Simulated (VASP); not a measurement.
The system is Pd.

```
Pd
1.0
     0.00000    2.70823    2.70823
     2.70823    0.00000    2.70823
     2.70823    2.70823    0.00000
Pd
2
Cartesian
  0.6771 0.6771 0.6771
  4.7394 4.7394 4.7394
```

This isn't the form of Pd at room conditions, which is fcc.

| Item | Value |
| --- | --- |
| Program | VASP 6.6.1 |
| Task | relaxation of cell and atoms |
| Functional | PBEsol |
| Potentials or basis | VASP PAW PBE potentials, release 64 (Pd) |
| Cutoff | 500 eV |
| k mesh | 10 × 10 × 10 |
| Occupations | fermi-dirac, width 0.1 eV |
| Spin | no spin polarisation |

At the start: pressure 17.2 GPa; volume 19.86 Å³/atom.

Task: Where does the relaxation end?

Result: Over 4 steps the energy falls by 141.5 meV/atom and the volume is 22.91 Å³/atom (+15.4 %); space group Fd-3m (No. 227, to 0.1 Å) before and after.

Step by step:
```
step  energy change (eV)  largest force (eV/Å)  pressure (GPa)  volume (Å³)
   1              0.0000                0.0000           17.23        39.73
   2             -0.0484                0.0000           -8.54        53.32
   3             -0.2829                0.0000           -0.28        45.96
   4             -0.2830                0.0000           -0.05        45.83
```

Final structure:
```
Pd
1.0
     0.00000    2.84033    2.84033
     2.84033    0.00000    2.84033
     2.84033    2.84033    0.00000
Pd
2
Cartesian
  0.7101 0.7101 0.7101
  4.9706 4.9706 4.9706
```

Caveat: the volume moved by over 15 % at a fixed basis, so the end points are rough; the PAW data sets were made with another functional, which shifts forces and pressure a little.

The PBEsol cell relaxation behind this (2 atoms in its input) took 58 s of wall time on one MPI rank of Intel Xeon 8481C. Command: `mpirun -np 1 vasp_std > vasp.out`. The host was shared with other jobs.
